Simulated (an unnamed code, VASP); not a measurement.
One calculation of TaN, two programs

INCAR

```
PREC     = Accurate       # precision mode
ENCUT    = 700            # plane-wave cutoff, eV
EDIFF    = 1E-6           # SCF threshold, eV
ISMEAR   = 0              # smearing method
SIGMA    = 0.15           # smearing width, eV
LREAL    = F              # projectors in reciprocal space
LASPH    = T              # aspherical terms in the spheres
NELM     = 120            # most SCF steps
ALGO     = Normal         # electronic algorithm
ISIF     = 2              # what is computed and relaxed
LWAVE    = F              # write WAVECAR
LCHARG   = F              # write CHGCAR
GGA      = PS             # functional
NBANDS   = 16             # bands
GGA_COMPAT= F
```

File KPOINTS:

```
regular mesh
0
Gamma
  18 18 16
```

File POSCAR:

```
TaN
1.0
    2.9240351141      0.0000000000      0.0000000000
   -1.4620175570      2.5322886904      0.0000000000
    0.0000000000      0.0000000000      2.7990000000
Ta N
1 1
Direct
    0.3333333333      0.6666666667      0.5000000000
    0.0000000000      0.0000000000      0.0000000000
```

Input for the unnamed code:

```yaml
crystal:
  lattice:
    - [2.9240351141, 0.0, 0.0]
    - [-1.462017557, 2.5322886904, 0.0]
    - [0.0, 0.0, 2.799]
  atoms:
    - { symbol: Ta, position: [0.3333333333, 0.6666666667, 0.5] }
    - { symbol: "N", position: [0.0, 0.0, 0.0] }
basis:
  ecutwfc: 520.0
kpoints:
  mp_grid: { grid: [18, 18, 16] }
hamiltonian:
  xc: pbesol
scf:
  occupations: { method: gaussian, width: 0.15 }
output:
  forces: true
  stress: true
  eigenvalues: true
```

Alike in both runs: task single point; functional PBEsol; k mesh 18 × 18 × 16; occupations gaussian, width 0.15 eV; no spin polarisation.

```csv
,VASP,unnamed code
version,VASP 6.6.1,unnamed code
potentials or method,"VASP PAW PBE potentials, release 64 (Ta_sv_GW, N)","scalar-relativistic, plane waves, PAW"
plane-wave cutoff (eV),700,520
valence electrons in the cell,18,18
```

|  | VASP | unnamed code | unnamed code less VASP |
| --- | --- | --- | --- |
| gap on the k mesh at the Fermi level (eV) | none | none | - |
| pressure (GPa) | 10.7 | 10.6 | -0.07 |
| traceless stress, the component that is largest in VASP (GPa) | 12.60 | 12.54 | -0.060 |

VASP's potentials were made for PBE, not for PBEsol. A gap of «none» marks a metal or a gap that the smearing closes. With one functional, cell and mesh, what is left measures potentials, basis and numerics.

Neither program's run includes spin-orbit coupling.

Cost of the runs:

|  | unnamed code | VASP |
| --- | --- | --- |
| wall time | 3 s | not given |
| run on | 1 thread | 1 core |
| processor | AMD EPYC 9R45 (Zen 5) | AMD EPYC 7R13 (Zen 3) |
| launch command | `dft run input.yaml --threads 1 --pin off --max-ram 2048MiB --backend cpu --events-out ev --progress --plain --runs-dir out` | `mpirun -np 1 vasp_std > vasp.out` |

Each time is that of a single run on a host shared with other jobs, which can slow it. A run may also have computed things that aren't shown. The unnamed code was a development build.
